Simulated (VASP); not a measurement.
Wanted: the native input for a VASP 6.6.1 run.

* Task: single point
* Functional: PBE
* Potentials or basis: VASP PAW PBE potentials, release 64 (Mo_sv)
* Cutoff: 520 eV
* k mesh: 17 × 17 × 5
* Occupations: gaussian, width 0.15 eV
* Spin: no spin polarisation
* Dipole correction: no
* Further INCAR settings: ALGO = Fast; EDIFF = 1e-07; NBANDS = 36

The structure of Mo lies in POSCAR:

```
Mo
1.0
   -1.5802339368      1.5802339368     -1.5802339368
   -1.5802339368     -1.5802339368      1.5802339368
    0.0000000000      7.5547871740      6.5012978828
Mo
4
Direct
   -0.1311607216      0.1311607216      0.7869643299
    0.4812627541      0.5187372459      0.1124234757
   -0.0562117378      0.0562117378      0.3372704271
    0.4063137703      0.5936862297      0.5621173785
```

This cell differs from its parent crystal: the part above a cut slid along it.

One way to write it, as run:

INCAR

```
PREC = Accurate
ENCUT = 520
EDIFF = 1E-7
ISMEAR = 0
SIGMA = 0.15
LREAL = False
LASPH = True
NELM = 80
ALGO = Fast
ISIF = 2
LWAVE = False
LCHARG = False
GGA = PE
NBANDS = 36
```

KPOINTS

```
regular mesh
0
Gamma
  17 17 5
```

Potentials or basis: VASP PAW PBE potentials, release 64 (Mo_sv).

The run is started by

```sh
$ cat potpaw_PBE.64/Mo_sv/POTCAR > POTCAR
$ mpirun -np 1 vasp_std > vasp.out
```

Results of the run:

```json
{
 "Pressure": "-9.5 GPa",
 "Largest force": "0.938 eV/Å",
 "Band gap on the k mesh": "zero (bands 28 and 29 overlap by 2.35 eV)"
}
```

Caveat: the cell differs from its parent crystal (the part above a cut slid along it); the cell stands under tension.

Wall time 20 min on 1 thread of Intel(R) Xeon(R) Platinum 8488C (Sapphire Rapids), on a shared host, peak memory 0.7 GiB.
